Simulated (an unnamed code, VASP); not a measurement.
# Two plane-wave programs on Y2TiB3

The input INCAR:

```
PREC     = Accurate       # precision mode
ENCUT    = 600            # plane-wave cutoff, eV
EDIFF    = 1E-6           # SCF threshold, eV
ISMEAR   = 0              # smearing method
SIGMA    = 0.1            # smearing width, eV
LREAL    = F              # projectors in reciprocal space
LASPH    = T              # aspherical terms in the spheres
NELM     = 100            # most SCF steps
ALGO     = Normal         # electronic algorithm
ISIF     = 3              # what is computed and relaxed
LWAVE    = F              # write WAVECAR
LCHARG   = F              # write CHGCAR
GGA      = PE             # functional
IBRION   = 2              # ionic algorithm
NSW      = 90             # ionic steps
EDIFFG   = -0.04          # ionic threshold
```

KPOINTS

```
regular mesh
0
Gamma
  6 6 6
```

The input POSCAR:

```
Y2TiB3
1.0
    5.4400680900      0.0000000000      0.0000000000
   -2.7200340400      4.7112371600      0.0000000000
    0.0000000000      0.0000000000      3.0216030000
Y Ti B
2 1 3
Direct
    0.3333333300      0.6666666700      0.0000000000
    0.6666666700      0.3333333300      0.0000000000
    0.0000000000      0.0000000000      0.0000000000
    0.5000000000      0.0000000000      0.5000000000
    0.5000000000      0.5000000000      0.5000000000
    0.0000000000      0.5000000000      0.5000000000
```

Input for the unnamed code:

```yaml
crystal:
  lattice:
    - [5.44006809, 0.0, 0.0]
    - [-2.72003404, 4.71123716, 0.0]
    - [0.0, 0.0, 3.021603]
  atoms:
    - { symbol: "Y", position: [0.33333333, 0.66666667, 0.0] }
    - { symbol: "Y", position: [0.66666667, 0.33333333, 0.0] }
    - { symbol: Ti, position: [0.0, 0.0, 0.0] }
    - { symbol: B, position: [0.5, 0.0, 0.5] }
    - { symbol: B, position: [0.5, 0.5, 0.5] }
    - { symbol: B, position: [0.0, 0.5, 0.5] }
basis:
  ecutwfc: 420
kpoints:
  mp_grid: { grid: [6, 6, 6] }
hamiltonian:
  xc: pbe
scf:
  occupations: { method: gaussian, width: 0.1 }
  lower_state_search: "off"
output:
  forces: true
  stress: true
  eigenvalues: true
relax:
  adjacent_minimum: "off"
  f_tol: 0.04
  max_steps: 70
  cell: { stress_tol: 0.4 }
```

Change from the starting cell: species swapped into the CeB2Ir3 type (P6/mmm, No. 191).

Alike in both runs: task relaxation of cell and atoms; functional PBE; k mesh 6 × 6 × 6; occupations gaussian, width 0.1 eV; no spin polarisation.

```csv
,VASP,unnamed code
version,VASP 6.6.1,unnamed code
potentials or method,"VASP PAW PBE potentials, release 64 (Y_sv, Ti_sv, B)","scalar-relativistic, plane waves, PAW"
plane-wave cutoff (eV),600,420
valence electrons in the cell,43,43
```

```csv
,VASP,unnamed code,unnamed code less VASP
"gap on the k mesh at the Fermi level, each at its own relaxed structure (eV)",none,none,-
relaxed volume (Å³/atom),17.92,17.97,+0.048
relaxed length of the cell vector where the two differ most in proportion (Å),4.035,4.044,+0.0085
```

A gap of «none» marks a metal or a gap that the smearing closes.

Noted on VASP's run: the volume moved by over 15 %.

Run times:

|  | unnamed code | VASP |
| --- | --- | --- |
| wall time | 292 s | not given |
| run on | 1 thread | 1 core |
| processor | Intel Xeon at 2.5 GHz (Skylake/Cascade Lake) | Intel Xeon Platinum 8259CL (Skylake/Cascade Lake) |
| launch command | `dft run input.yaml --threads 1 --pin off --max-ram 2560MiB --backend cpu --events-out ev --progress --plain --runs-dir out` | `mpirun -np 1 vasp_std > vasp.out` |

Each time is that of a single run on a shared host, so it is rough. The unnamed code's time covers its whole relaxation, of 13 steps. The unnamed code was a development build.
